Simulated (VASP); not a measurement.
# Si31Sn (P1) in VASP: single point with HSE06

Aim: the single point of Si31Sn with HSE06.

Program: VASP 6.6.1. These are calculated values, not measurements. Logs are shortened: lines on timing, memory, paths and dates and some standing lists are left out, and cuts for length are marked.

### 1 The cell of the first run

The typed cell holds 64 atoms: a = 10.932 Å, b = 10.932 Å, c = 10.932 Å, α = 90.00°, β = 90.00°, γ = 90.00°.

### 2 Single point, HSE06

Input file POSCAR:

```
Si31Sn
1.0
   10.9317950000      0.0000000000      0.0000000000
    0.0000000000     10.9317950000      0.0000000000
    0.0000000000      0.0000000000     10.9317950000
Si Sn
62 2
Direct
    0.0002340000      0.0002770000      0.0000400000
    0.9985880000      0.9988050000      0.4999670000
    0.9984330000      0.5001780000      0.0014020000
    0.0002040000      0.5000160000      0.5001750000
    0.5001590000      0.0013980000      0.0041460000
    0.4995600000      0.0027970000      0.4976740000
    0.4996170000      0.4975910000      0.0027890000
    0.5083880000      0.5065030000      0.4893840000
    0.1253230000      0.1253330000      0.1251060000
    0.1210880000      0.1243260000      0.6250230000
    0.1237680000      0.6255290000      0.1267280000
    0.1225150000      0.6279410000      0.6256940000
    0.6252520000      0.1269130000      0.1265930000
    0.6275990000      0.1228440000      0.6257130000
    0.6250780000      0.6255220000      0.1251290000
    0.6358180000      0.6193540000      0.6167540000
    0.2500790000      0.2502330000      0.9999780000
    0.2403540000      0.2408760000      0.4904620000
    0.2474010000      0.7513080000      0.0039000000
    0.2478330000      0.7499580000      0.4979840000
    0.7510720000      0.2505710000      0.0011500000
    0.7499160000      0.2502450000      0.5001760000
    0.7524330000      0.7503770000      0.0025700000
    0.7538150000      0.7513490000      0.4975900000
    0.3751490000      0.3740060000      0.1265930000
    0.3751580000      0.8751270000      0.1253800000
    0.3662060000      0.8840430000      0.6163320000
    0.8751570000      0.3751420000      0.1252210000
    0.8765530000      0.3740840000      0.6251880000
    0.8765010000      0.8754830000      0.1265680000
    0.8752690000      0.8752060000      0.6253150000
    0.2499800000      0.9988890000      0.2486840000
    0.2475360000      0.0028870000      0.7495030000
    0.2501080000      0.5001120000      0.2500380000
    0.2393010000      0.5065170000      0.7585710000
    0.7498940000      0.0003520000      0.2500560000
    0.7540280000      0.0014710000      0.7502890000
    0.7514030000      0.5002150000      0.2485290000
    0.7525760000      0.4977310000      0.7494720000
    0.3749410000      0.1242400000      0.3713810000
    0.3755550000      0.1227550000      0.8776950000
    0.3754890000      0.6279400000      0.3726080000
    0.3666740000      0.6191830000      0.8861730000
    0.8749010000      0.1252180000      0.3753890000
    0.8765170000      0.1267270000      0.8755350000
    0.8766680000      0.6254500000      0.3741030000
    0.8748880000      0.6254530000      0.8751690000
    0.9987320000      0.2499570000      0.2488950000
    0.9998500000      0.2503910000      0.7502350000
    0.0000870000      0.7503880000      0.2503210000
    0.9986000000      0.7514120000      0.7502310000
    0.5000470000      0.2504110000      0.2501760000
    0.5089240000      0.2415390000      0.7590330000
    0.5001240000      0.7514180000      0.2488320000
    0.1227280000      0.3753060000      0.3726220000
    0.1213380000      0.3745030000      0.8777220000
    0.1241320000      0.8752570000      0.3741490000
    0.1252050000      0.8755020000      0.8750430000
    0.6277010000      0.3745750000      0.3714340000
    0.6272880000      0.3757560000      0.8772540000
    0.6251010000      0.8755270000      0.3752280000
    0.6347470000      0.8849720000      0.8848270000
    0.3747630000      0.3742500000      0.6248130000
    0.5003600000      0.7513870000      0.7506780000
```

Input file INCAR.step1:

```
PREC = Accurate ; ENCUT = 520
EDIFF = 1E-5 ; ISMEAR = -1
SIGMA = 0.05 ; LREAL = Auto
LASPH = True ; NELM = 60
ALGO = Normal ; ISIF = 2
LWAVE = True ; LCHARG = False
NBANDS = 176 ; GGA = PE
LUSENCCL = False
```

Input file INCAR.step2:

```
PREC = Accurate ; ENCUT = 520
EDIFF = 1E-6 ; ISMEAR = -1
SIGMA = 0.05 ; LREAL = Auto
LASPH = True ; NELM = 60
ALGO = Normal ; ISIF = 2
LWAVE = False ; LCHARG = False
GGA = PE ; LHFCALC = True
HFSCREEN = 0.2079 ; PRECFOCK = Fast
NBANDS = 176 ; ISTART = 1
LUSENCCL = False
```

Input file KPOINTS:

```
regular mesh
0
Gamma
  1 1 1
```

Potentials or basis: VASP PAW PBE potentials, release 64 (Si, Sn_d).

Run with:

```bash
$ cat potpaw_PBE.64/Si/POTCAR potpaw_PBE.64/Sn_d/POTCAR > POTCAR
$ cp INCAR.step1 INCAR
$ mpirun -np 1 vasp_gam > vasp.out
$ cp INCAR.step2 INCAR
$ mpirun -np 1 vasp_gam > vasp.out
```

OUTCAR:

```text
PREC = Accurate
   ENCUT = 520
   EDIFF = 1E-6
   ISMEAR = -1
   LREAL = Auto
   LASPH = True
   NELM = 60
   ISIF = 2
   GGA = PE
   LHFCALC = True
   HFSCREEN = 0.2079
   PRECFOCK = Fast
   ISTART = 1

 ion  position               nearest neighbor table
   1  0.000  0.000  0.000-  45 2.36  58 2.37  30 2.37   9 2.37
   2  0.999  0.999  0.500-  31 2.35  10 2.35  44 2.36  57 2.37
   3  0.998  0.500  0.001-  28 2.35  56 2.35  47 2.37  11 2.37
   4  0.000  0.500  0.500-  29 2.36  55 2.37  46 2.37  12 2.37
   5  0.500  0.001  0.004-  62 2.34  41 2.35  26 2.35  13 2.35
   6  0.500  0.003  0.498-  27 2.34  40 2.35  61 2.37  14 2.37
[... 56 lines left out ...]
  63  0.375  0.374  0.625-  53 2.53   8 2.53  35 2.53  18 2.54
  64  0.500  0.751  0.751-  27 2.53  43 2.53  16 2.53  62 2.54

  LATTYP: Found a simple cubic cell.
 ALAT       =    10.9317950000

  Lattice vectors:

 A1 = (  10.9317950000,   0.0000000000,   0.0000000000)
 A2 = (   0.0000000000,  10.9317950000,   0.0000000000)
 A3 = (   0.0000000000,   0.0000000000,  10.9317950000)

Analysis of symmetry for initial positions (statically):
=====================================================================
 Subroutine PRICEL returns:
 Original cell was already a primitive cell.

 Routine SETGRP: Setting up the symmetry group for a
 simple cubic supercell.

 Subroutine GETGRP returns: Found  1 space group operations
 (whereof  1 operations were pure point group operations)
 out of a pool of 48 trial point group operations.

The static configuration has the point symmetry C_1 .

Analysis of symmetry for dynamics (positions and initial velocities):
=====================================================================
 Subroutine PRICEL returns:
 Original cell was already a primitive cell.

 Routine SETGRP: Setting up the symmetry group for a
 simple cubic supercell.

 Subroutine GETGRP returns: Found  1 space group operations
 (whereof  1 operations were pure point group operations)
 out of a pool of 48 trial point group operations.

The dynamic configuration has the point symmetry C_1 .

 Subroutine INISYM returns: Found  1 space group operations
 (whereof  1 operations are pure point group operations),
 and found     1 'primitive' translations

----------------------------------------------------------------------------------------

                                     Primitive cell

  volume of cell :    1306.3948

  direct lattice vectors                    reciprocal lattice vectors
    10.931795000  0.000000000  0.000000000     0.091476285  0.000000000  0.000000000
     0.000000000 10.931795000  0.000000000     0.000000000  0.091476285  0.000000000
     0.000000000  0.000000000 10.931795000     0.000000000  0.000000000  0.091476285

  length of vectors
    10.931795000 10.931795000 10.931795000     0.091476285  0.091476285  0.091476285

  position of ions in fractional coordinates (direct lattice)
     0.000234000  0.000277000  0.000040000
     0.998588000  0.998805000  0.499967000
     0.998433000  0.500178000  0.001402000
     0.000204000  0.500016000  0.500175000
     0.500159000  0.001398000  0.004146000
     0.499560000  0.002797000  0.497674000
[... 56 lines left out ...]
     0.374763000  0.374250000  0.624813000
     0.500360000  0.751387000  0.750678000

  ion indices of the primitive-cell ions
   primitive index   ion index
                 1           1
                 2           2
                 3           3
                 4           4
                 5           5
                 6           6
[... 56 lines left out ...]
                63          63
                64          64

----------------------------------------------------------------------------------------

 KPOINTS: regular mesh

Automatic generation of k-mesh.
 Grid dimensions read from file:
 generate k-points for:    1    1    1

 Generating k-lattice:

  Cartesian coordinates                     Fractional coordinates (reciprocal lattice)
     0.091476285  0.000000000  0.000000000     1.000000000  0.000000000  0.000000000
     0.000000000  0.091476285  0.000000000     0.000000000  1.000000000  0.000000000
     0.000000000  0.000000000  0.091476285     0.000000000  0.000000000  1.000000000

  Length of vectors
     0.091476285  0.091476285  0.091476285

  Shift w.r.t. Gamma in fractional coordinates (k-lattice)
     0.000000000  0.000000000  0.000000000

 Subroutine IBZKPT returns following result:
 ===========================================

 Found      1 irreducible k-points:

 Following reciprocal coordinates:
            Coordinates               Weight
  0.000000  0.000000  0.000000      1.000000
   k-points           NKPTS =      1   k-points in BZ     NKDIM =      1   number of bands    NBANDS=    176
   number of dos      NEDOS =    301   number of ions     NIONS =     64
   total plane-waves  NPLWV = 592704
   dimension x,y,z NGX =    84 NGY =   84 NGZ =   84
   dimension x,y,z NGXF=   168 NGYF=  168 NGZF=  168
   ions per type =              62   2
   NGX,Y,Z   is equivalent  to a cutoff of  12.77, 12.77, 12.77 a.u.
   NGXF,Y,Z  is equivalent  to a cutoff of  25.55, 25.55, 25.55 a.u.
 SYSTEM =  unknown system
   PREC   = accura    normal or accurate (medium, high low for compatibility)
   ISTART =      1    job   : 0-new  1-cont  2-samecut
   ICHARG =      0    charge: 1-file 2-atom 10-const
   ISPIN  =      1    spin polarized calculation?
   LNONCOLLINEAR =      F non collinear calculations
   LSORBIT =      F    spin-orbit coupling
   LASPH  =      T    aspherical Exc in radial PAW
   ENCUT  =  520.0 eV  38.22 Ry    6.18 a.u.  20.33 20.33 20.33*2*pi/ulx,y,z
   NELM   =     60;   NELMIN=  2; NELMDL=  0     # of ELM steps
   EDIFF  = 0.1E-05   stopping-criterion for ELM
   LREAL  =      T    real-space projection
   EDIFFG = 0.1E-04   stopping-criterion for IOM
   NSW    =      0    number of steps for IOM
   IBRION =     -1    ionic relax: 0-MD 1-quasi-New 2-CG
   NFREE  =      0    steps in history (QN), initial steepest desc. (CG)
   ISIF   =      2    stress and relaxation
   ISYM   =      3    0-nonsym 1-usesym 2-fastsym
   POTIM  = 0.5000    time-step for ionic-motion
   TEBEG  =    0.0;   TEEND  =   0.0 temperature during run
   PSTRESS=    0.0 pullay stress
   NELECT =     276.0000    total number of electrons
   NUPDOWN=      -1.0000    fix difference up-down
   EMIN   =  10.00;   EMAX   =-10.00  energy-range for DOS
   EFERMI =   0.00;   METHOD = LEGACY
   ISMEAR =    -1;   SIGMA  =   0.05  broadening in eV -4-tet -1-fermi 0-gaus
   EFERMI_NEDOS =   21; number of points for ismear=-14 and -15
   IALGO  =     38    algorithm
   IMIX   =      1    mixing-type and parameters
     AMIX     =   0.40;   BMIX     =  1.00
     AMIX_MAG =   1.60;   BMIX_MAG =  1.00
  volume/ion in A,a.u.               =      20.41       137.75
  Fermi-wavevector in a.u.,A,eV,Ry     =   0.975034  1.842547 12.934938  0.950691
  Thomas-Fermi vector in A             =   2.105541
   LORBIT       =      0    0 simple, 1 ext, 2 COOP (PROOUT), +10 PAW based schemes
   GGA     = PE    functional components
   LHFCALC =     T    Hartree Fock is set to
   PRECFOCK=fast      Normal, Fast or Accurate (Low or Medium for compatibility)
   ENCUT4O =  -1.0   cutoff for four orbital integrals eV
   NKREDX  =     1    reduce k-point grid by
   NKREDY  =     1    reduce k-point grid by
   NKREDZ  =     1    reduce k-point grid by
   AEXX    =    0.2500 exact exchange contribution
   HFSCREEN=    0.2079 screening length (either q_TF or 0.3 A-1)
   HFSCREENC=   0.2079 screening length for correlation (either q_TF or 0.3 A-1)
   ENCUTFOCK=  -1.0 apply spherical cutoff to Coloumb kernel
   IVDW    =     0    specifies the selected vdW correction
   LEPSILON=     F    determine dielectric tensor
   LRPA    =     F    only Hartree local field effects (RPA)
 non-spin polarized calculation
  energy-cutoff  :      520.00
  volume of cell :     1306.39
 maximum number of plane-waves:     17637
 NGX is ok and might be reduce to    84

 number of electron     275.9999964 magnetization

 Free energy of the ion-electron system (eV)
  ---------------------------------------------------
  ext. energy  EPLUGINS =         0.00000000
  ---------------------------------------------------
  free energy    TOTEN  =      -391.12633687 eV

  energy without entropy =     -391.12630472  energy(sigma->0) =     -391.12632079

 E-fermi :   6.1439     XC(G=0):  -7.8213

 val. band max:        5.5380869527   @ k =   0.0000   0.0000   0.0000
 cond. band min:       6.7606685542   @ k =   0.0000   0.0000   0.0000
 fundamental gap:      1.2225816015
 Fermi energy:         6.1438869611

 k-point     1 :       0.0000    0.0000    0.0000
  band No.  band energies     occupation
      1     -17.3475      2.00000
      2     -17.3471      2.00000
      3     -17.3463      2.00000
      4     -17.3451      2.00000
      5     -17.3448      2.00000
      6     -17.3437      2.00000
[... 142 lines left out ...]
    149       7.3110      0.00000
    150       7.3133      0.00000
 [bands above 150 left out]

------------------------ aborting loop because EDIFF is reached ----------------------------------------

  FORCE on cell =-STRESS in cart. coord.  units (eV):
  Direction    XX          YY          ZZ          XY          YZ          ZX
  --------------------------------------------------------------------------------------
  -------------------------------------------------------------------------------------
  Total        6.5002198      6.3216201      6.5018927     -0.5631253     -0.5541851     -0.6955036
  in kB        7.9719431      7.7529064      7.9739947     -0.6906232     -0.6796589     -0.8529735
  external PRESSURE =       7.8996147 kB  Pullay stress =       0.0000000 kB

 VOLUME and BASIS-vectors are now :
 -----------------------------------------------------------------------------
  energy-cutoff  :      520.00
  volume of cell :     1306.39
      direct lattice vectors                 reciprocal lattice vectors
    10.931795000  0.000000000  0.000000000     0.091476285  0.000000000  0.000000000
     0.000000000 10.931795000  0.000000000     0.000000000  0.091476285  0.000000000
     0.000000000  0.000000000 10.931795000     0.000000000  0.000000000  0.091476285

 POSITION                                       TOTAL-FORCE (eV/Angst)
 -----------------------------------------------------------------------------------
      0.00256      0.00303      0.00044         0.040213      0.038911      0.031265
     10.91636     10.91873      5.46554         0.025789      0.045253      0.044312
     10.91466      5.46784      0.01533         0.036290      0.030283      0.037073
      0.00223      5.46607      5.46781         0.018246      0.032777      0.023218
      5.46764      0.01528      0.04532         0.049061      0.064357      0.041613
      5.46109      0.03058      5.44047         0.007074      0.007005      0.031826
[... 56 lines left out ...]
      4.09683      4.09122      6.83033        -0.017247      0.030089     -0.007628
      5.46983      8.21401      8.20626         0.010854     -0.006485      0.007993
 -----------------------------------------------------------------------------------
    total drift:                                0.019097      0.062834      0.024601

  FREE ENERGIE OF THE ION-ELECTRON SYSTEM (eV)
  ---------------------------------------------------
  free  energy   TOTEN  =      -391.1263368673 eV

  energy  without entropy=     -391.1263047180  energy(sigma->0) =     -391.12632079
```

It took 5.9 min on 1 × NVIDIA H100 80GB with 1 thread of AMD EPYC 7R13 (Zen 3), shared host; peak memory 1.8 GiB.

What came out:

* Free energy: -391.1263 eV
* Pressure: 0.8 GPa
* Largest force: 0.154 eV/Å
* Band gap on the k mesh: 1.22 eV

Forces in eV/Å, atoms in the order of the input:
```
Si   0.040  0.039  0.031
Si   0.026  0.045  0.044
Si   0.036  0.030  0.037
Si   0.018  0.033  0.023
Si   0.049  0.064  0.042
Si   0.007  0.007  0.032
Si   0.002  0.045  0.017
Si   0.053 -0.041 -0.030
Si  -0.028 -0.039 -0.044
Si  -0.043 -0.062 -0.051
Si  -0.037 -0.035 -0.034
Si  -0.020 -0.045 -0.005
Si  -0.044 -0.047 -0.026
Si  -0.032 -0.008 -0.009
Si  -0.019 -0.028 -0.019
Si   0.025  0.041 -0.051
Si   0.020  0.016  0.047
Si   0.087  0.088  0.091
Si   0.039 -0.030 -0.012
Si  -0.015  0.099 -0.018
Si   0.016  0.044  0.018
Si   0.045  0.017  0.020
Si   0.047  0.047  0.043
Si  -0.015 -0.031  0.037
Si  -0.034 -0.031 -0.039
Si  -0.010 -0.030 -0.021
Si   0.018 -0.016  0.012
Si  -0.036 -0.006 -0.034
Si  -0.044 -0.034 -0.035
Si  -0.031 -0.042 -0.034
Si  -0.023 -0.031 -0.015
Si   0.038  0.039  0.027
Si   0.028  0.007  0.010
Si   0.020  0.032  0.022
Si  -0.022 -0.047  0.045
Si   0.029  0.040  0.052
Si   0.043  0.061  0.050
Si   0.036  0.032  0.041
Si   0.023  0.040  0.009
Si  -0.046 -0.063 -0.046
Si  -0.004 -0.004 -0.035
Si  -0.002 -0.048 -0.019
Si  -0.050  0.040  0.023
Si  -0.041 -0.034 -0.029
Si  -0.023 -0.038 -0.046
Si  -0.034 -0.034 -0.046
Si  -0.017 -0.023 -0.020
Si   0.026  0.041  0.026
Si   0.030  0.031  0.014
Si   0.037  0.010  0.035
Si   0.042  0.034  0.031
Si   0.016  0.033  0.021
Si  -0.020  0.011 -0.013
Si   0.026  0.037  0.037
Si  -0.048 -0.043 -0.042
Si   0.012  0.023 -0.037
Si  -0.019 -0.050 -0.017
Si  -0.043 -0.018 -0.019
Si  -0.040  0.021  0.015
Si   0.015 -0.101  0.016
Si  -0.021 -0.017 -0.044
Si  -0.084 -0.096 -0.080
Sn  -0.017  0.030 -0.008
Sn   0.011 -0.006  0.008
```

Stress tensor (GPa, compression positive):
```
 0.80 -0.07 -0.09
-0.07  0.78 -0.07
-0.09 -0.07  0.80
```

Caveat: the k points lie up to 0.57 Å⁻¹ apart; the PAW data sets were made with another functional, which shifts forces and pressure a little; spin-orbit coupling is left out, which moves the levels of the heavy elements. A k mesh can miss the band edges.
